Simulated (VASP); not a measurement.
Crystal: CsPbCl3.

```xyz
5
Lattice="4.0032 2.3112 3.2956 -4.0032 2.3112 3.2956 0.0000 -4.6224 3.2956" Properties=species:S:1:pos:R:3 pbc="T T T"
Cs    0.0000    0.0000    4.9433
Pb    0.0000    0.0000    0.0000
Cl    1.9271   -3.3379    4.9433
Cl   -3.8542    0.0000    4.9433
Cl    1.9271    3.3379    4.9433
```

| Item | Value |
| --- | --- |
| Program | VASP 6.6.1 |
| Task | relaxation of cell and atoms |
| Functional | PBEsol |
| Potentials or basis | VASP PAW PBE potentials, release 64 (Cs_sv, Pb_d, Cl) |
| Cutoff | 600 eV |
| k mesh | 6 × 6 × 6 |
| Occupations | gaussian, width 0.02 eV |
| Spin | no spin polarisation |

At the start: pressure -0.8 GPa; volume 36.59 Å³/atom.

Question: Where does the relaxation end?

Answer: Over 28 steps the energy falls by 3.2 meV/atom and the volume is 35.48 Å³/atom (-3.0 %); space group R32 (No. 155, to 0.1 Å) before, Pm-3m (No. 221, to 0.1 Å).

The path:
```
step  energy change (eV)  largest force (eV/Å)  pressure (GPa)  volume (Å³)
   1              0.0000                0.0151           -0.76       182.95
   2             -0.0132                0.0109           -0.17       178.41
   3             -0.0139                0.0097            0.01       177.16
   4             -0.0139                0.0099           -0.01       177.27
   5             -0.0139                0.0091           -0.01       177.27
   6             -0.0139                0.0093           -0.01       177.27
   7             -0.0140                0.0092           -0.01       177.28
   8             -0.0142                0.0090           -0.01       177.29
   9             -0.0143                0.0087           -0.01       177.30
  10             -0.0143                0.0084            0.00       177.26
  11             -0.0145                0.0088            0.02       177.14
  12             -0.0147                0.0072            0.06       176.90
  13             -0.0148                0.0043            0.14       176.41
  14             -0.0148                0.0041            0.13       176.42
  15             -0.0149                0.0043            0.13       176.46
  16             -0.0150                0.0049            0.12       176.54
  17             -0.0152                0.0034            0.10       176.70
  18             -0.0155                0.0019            0.06       177.01
  19             -0.0156                0.0001           -0.03       177.64
  20             -0.0157                0.0021            0.01       177.34
  21             -0.0157                0.0019            0.00       177.42
  22             -0.0156                0.0009            0.00       177.46
  23             -0.0157                0.0005           -0.01       177.48
  24             -0.0157                0.0006           -0.01       177.51
  25             -0.0158                0.0001           -0.02       177.59
  26             -0.0158                0.0002           -0.04       177.73
  27             -0.0158                0.0014           -0.03       177.66
  28             -0.0158                0.0003            0.00       177.40
```

Final structure:
```xyz
5
Lattice="3.9732 2.2939 3.2440 -3.9732 2.2939 3.2440 0.0000 -4.5878 3.2440" Properties=species:S:1:pos:R:3 pbc="T T T"
Cs    0.0000    0.0000    4.8660
Pb    0.0000   -4.5878    3.2440
Cl    1.9818   -3.4326    4.8660
Cl   -3.9637    0.0000    4.8660
Cl    1.9818    3.4326    4.8660
```

Caveat: the PAW data sets were made with another functional, which shifts forces and pressure a little.

The PBEsol cell relaxation behind this (5 atoms in its input) took 19 min of wall time on one MPI rank of Intel Xeon 6975P-C (Granite Rapids). Command: `mpirun -np 1 vasp_std > vasp.out`. The host was shared, so the time is rough.
